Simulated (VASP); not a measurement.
TaN: single point with PBEsol

TaN:

```xyz
2
Lattice="-0.1751 2.1227 2.1227 2.1227 -0.1751 2.1227 2.1227 2.1227 -0.1751" Properties=species:S:1:pos:R:3 pbc="T T T"
Ta    2.0352    2.0352    2.0352
N     0.0000    0.0000    0.0000
```

```yaml
Program: VASP 6.6.1
Task: single point
Functional: PBEsol
Potentials_or_basis: VASP PAW PBE potentials, release 64 (Ta_pv, N)
Cutoff: 520 eV
k_mesh: 20 × 20 × 20
Occupations: gaussian, width 0.15 eV
Spin: no spin polarisation
```

```
Pressure               : -7.3 GPa
Band gap on the k mesh : zero (bands 8 and 9 overlap by 5.21 eV)
```

Stress tensor (GPa, compression positive):
```
-7.25  6.61  6.61
 6.61 -7.25  6.61
 6.61  6.61 -7.25
```

Levels at points of the mesh, in eV from the Fermi level:
| k point | band 4 | band 5 | band 6 | band 7 | band 8 | band 9 | band 10 | band 11 | band 12 | band 13 |
| --- | --- | --- | --- | --- | --- | --- | --- | --- | --- | --- |
| (0.00, 0.00, 0.00) | -18.55 | -3.74 | -3.74 | -3.14 | -2.71 | -2.71 | -1.01 | 0.36 | 0.36 | 2.13 |
| (0.50, 0.00, 0.00) | -15.62 | -10.19 | -7.58 | -6.40 | 0.77 | 0.91 | 3.72 | 4.18 | 7.00 | 7.50 |
| (0.50, 0.50, 0.00) | -17.21 | -6.49 | -5.29 | -4.76 | -4.01 | 1.92 | 2.98 | 3.97 | 4.43 | 7.33 |
| (0.50, 0.50, 0.50) | -15.27 | -10.01 | -8.01 | -8.01 | 2.51 | 2.79 | 2.79 | 3.61 | 8.04 | 8.04 |

It took 83 s on 1 thread of Intel(R) Xeon(R) Platinum 8559C (Emerald Rapids), on a shared host, peak memory 0.35 GiB.

Caveat: the cell stands under tension; the PAW data sets were made with another functional, which shifts forces and pressure a little; spin-orbit coupling is left out, which moves the levels of the heavy elements.
